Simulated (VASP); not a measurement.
Here is a VASP 6.6.1 calculation.

File INCAR:

```
SYSTEM = HfO2
PREC = Accurate
ENCUT = 520
EDIFF = 1E-6
ISMEAR = 0
SIGMA = 0.05
LREAL = .FALSE.
LASPH = .TRUE.
NELM = 100
ALGO = Normal
ISIF = 2
LWAVE = .FALSE.
LCHARG = .TRUE.
GGA = PE
LELF = .TRUE.
LVHAR = .TRUE.
NBANDS = 56
```

KPOINTS

```
Automatic mesh
0
G
  6 6 2
  0 0 0
```

POSCAR

```
HfO2
1.0
   -3.6043047991      0.0000000000      0.0000000000
    0.0000000000     -3.6043047991      0.0000000000
    0.0000000000      0.0000000000     12.5279346079
Hf O
4 8
Direct
    0.5000000000      0.5000000000      0.1694999596
    0.5000000000      0.5000000000      0.5896783425
    1.0000000000      1.0000000000      0.3795891511
    1.0000000000      1.0000000000      0.7997675339
    0.0000000000      0.5000000000      0.2507003116
    0.0000000000      0.5000000000      0.6708786945
    0.5000000000      0.0000000000      0.2983887991
    0.5000000000      0.0000000000      0.7185671819
    0.5000000000      0.0000000000      0.0882996076
    0.5000000000      0.0000000000      0.5084779905
    0.0000000000      0.5000000000      0.0406111202
    0.0000000000      0.5000000000      0.4607895031
```

Potentials or basis: VASP PAW PBE potentials, release 64 (Hf_pv, O).

Run with:

```bash
$ cat potpaw_PBE.64/Hf_pv/POTCAR potpaw_PBE.64/O/POTCAR > POTCAR
$ mpirun -np 1 vasp_std > vasp.out
```

**Question.** Predict the band gap on the k mesh.

**Answer.** Zero (bands 44 and 45 overlap by 0.62 eV).

**Question.** Estimate the largest force.

**Answer.** 2.659 eV/Å.

**Question.** What does it give for the pressure?

**Answer.** -7.5 GPa.

Forces in eV/Å, atoms in the order of the input:
```
Hf   0.000  0.000 -2.659
Hf   0.000  0.000 -1.947
Hf   0.000  0.000 -2.114
Hf   0.000  0.000  0.090
O    0.000  0.000  0.898
O    0.000  0.000  0.951
O    0.000  0.000  1.144
O    0.000  0.000  1.582
O    0.000  0.000  0.195
O    0.000  0.000  1.072
O    0.000  0.000 -0.211
O    0.000  0.000  1.000
```

Caveat: the cell differs from its parent crystal (the distance across one plane changed); the stress differs along the axes, from -12 to -3 GPa; spin-orbit coupling is left out, which moves the levels of the heavy elements; forces of over 1 eV/Å act on the atoms, so gaps and moduli don't describe the material at rest.

Timing: the PBE single point behind this (12 atoms in its input) took 4.4 min of wall time on one MPI rank of AMD EPYC 9R45 (Zen 5). The host was shared with other jobs, which can slow a run.
